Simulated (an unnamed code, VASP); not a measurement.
Two plane-wave programs on TaPAu3

```xyz
5
Lattice="4.6273 0.0000 0.0000 0.0000 4.6273 0.0000 0.0000 0.0000 4.6273" Properties=species:S:1:pos:R:3 pbc="T T T"
Ta    0.0000    0.0000    0.0000
P     2.3137    2.3137    2.3137
Au    0.0000    2.3137    2.3137
Au    2.3137    0.0000    2.3137
Au    2.3137    2.3137    0.0000
```

Alike in both runs: task relaxation of cell and atoms; functional PBE; k mesh 8 × 8 × 8; occupations gaussian, width 0.1 eV; no spin polarisation.

```csv
,VASP,unnamed code
version,VASP 6.6.1,unnamed code
potentials or method,"VASP PAW PBE potentials, release 64 (Ta_pv, P, Au)","scalar-relativistic, plane waves, PAW"
plane-wave cutoff (eV),600,420
valence electrons in the cell,49,75
```

The unnamed code gave:

* gap on the k mesh at the Fermi level, each at its own relaxed structure (eV): none
* relaxed volume (Å³/atom): 19.82
* relaxed length of the cell vector where the two differ most in proportion (Å): 4.627

Problem. Estimate VASP's values.

Solution. gap on the k mesh at the Fermi level, each at its own relaxed structure (eV): none; relaxed volume (Å³/atom): 19.80; relaxed length of the cell vector where the two differ most in proportion (Å): 4.626.

A gap of «none» marks a metal or a gap that the smearing closes. VASP's potentials hold 49 valence electrons a cell and the unnamed code's 75, so a difference there can come from the potentials and not from the codes.

Spin-orbit coupling is off throughout.

How long it took:

|  | VASP | unnamed code |
| --- | --- | --- |
| wall time | not given | 22 s |
| run on | 1 core | 1 thread |
| processor | Intel Xeon Platinum 8488C (Sapphire Rapids) | Arm Neoverse V1 |
| launch command | `mpirun -np 1 vasp_std > vasp.out` | `dft run input.yaml --threads 1 --pin off --max-ram 2560MiB --backend cpu --events-out ev --progress --plain --runs-dir out` |

Each run was timed once on a shared host, so it is rough. The unnamed code's time covers its whole relaxation, of 2 steps. The unnamed code was a development build. These times show the scale of the cost.
